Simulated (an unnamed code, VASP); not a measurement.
**Cd: VASP beside the unnamed code**

INCAR

```
  PREC = Accurate
  ENCUT = 520
  EDIFF = 1E-7
  ISMEAR = 0
  SIGMA = 0.3
  LREAL = F
  LASPH = T
  NELM = 100
  ALGO = Normal
  ISIF = 2
  LWAVE = F
  LCHARG = F
  GGA = PE
  NBANDS = 19
```

The input KPOINTS:

```
Automatic mesh
0
Gamma
  12 12 6
```

Contents of POSCAR:

```
Cd
1.0
    3.0007103730      0.0000000000      0.0000000000
   -1.5003551865      2.5986914124      0.0000000000
    0.0000000000      0.0000000000      5.9261569577
Cd
2
Direct
    0.3333333333      0.6666666667      0.2500000000
    0.6666666667      0.3333333333      0.7500000000
```

Input for the unnamed code:

```yaml
crystal:
  lattice:
    - [3.000710373, 0.0, 0.0]
    - [-1.5003551865, 2.5986914124, 0.0]
    - [0.0, 0.0, 5.9261569577]
  atoms:
    - { symbol: Cd, position: [0.3333333333, 0.6666666667, 0.25] }
    - { symbol: Cd, position: [0.6666666667, 0.3333333333, 0.75] }
hamiltonian:
  xc: pbe
  pseudopotentials:
    kind: paw
    paw:
      Cd: "pseudopotentials/Cd.paw"
basis:
  ecutwfc: 420
  fft_grid_basis: typed
kpoints:
  mp_grid: { grid: [12, 12, 6], shift: [0, 0, 0] }
magnetization:
  spin_polarized: false
scf:
  occupations: { method: gaussian, width: 0.3 }
  lower_state_search: "off"
output:
  stress: true
```

Alike in both runs: task single point; functional PBE; k mesh 12 × 12 × 6; occupations gaussian, width 0.3 eV; no spin polarisation.

```csv
,VASP,unnamed code
version,VASP 6.6.1,unnamed code
potentials or method,"VASP PAW PBE potentials, release 64 (Cd)","plane waves (420 eV) with PAW, scalar-relativistic"
plane-wave cutoff (eV),520,420
valence electrons in the cell,24,40
```

```csv
,VASP,unnamed code,unnamed code less VASP
pressure (GPa),0.3,0.0,-0.28
"traceless stress, the component that is largest in VASP (GPa)",-0.24,-0.10,+0.132
```

The functional is the same, so the differences come from potentials, cutoffs and numerics. VASP's potentials hold 24 valence electrons a cell and the unnamed code's 40, so a difference there can come from the potentials and not from the codes.

Cost of the runs:

- unnamed code: 4.2 s of wall time on 1 thread of an Intel Xeon Platinum 8259CL (Skylake/Cascade Lake), started by `dft run input.yaml --threads 1 --pin off --max-ram 3584MiB --backend cpu --events-out ev --progress --plain --runs-dir out`.

Each time is that of a single run on a shared host, so it is rough. A run may also have computed things that aren't shown. The unnamed code was a development build. These times show the scale of the cost.
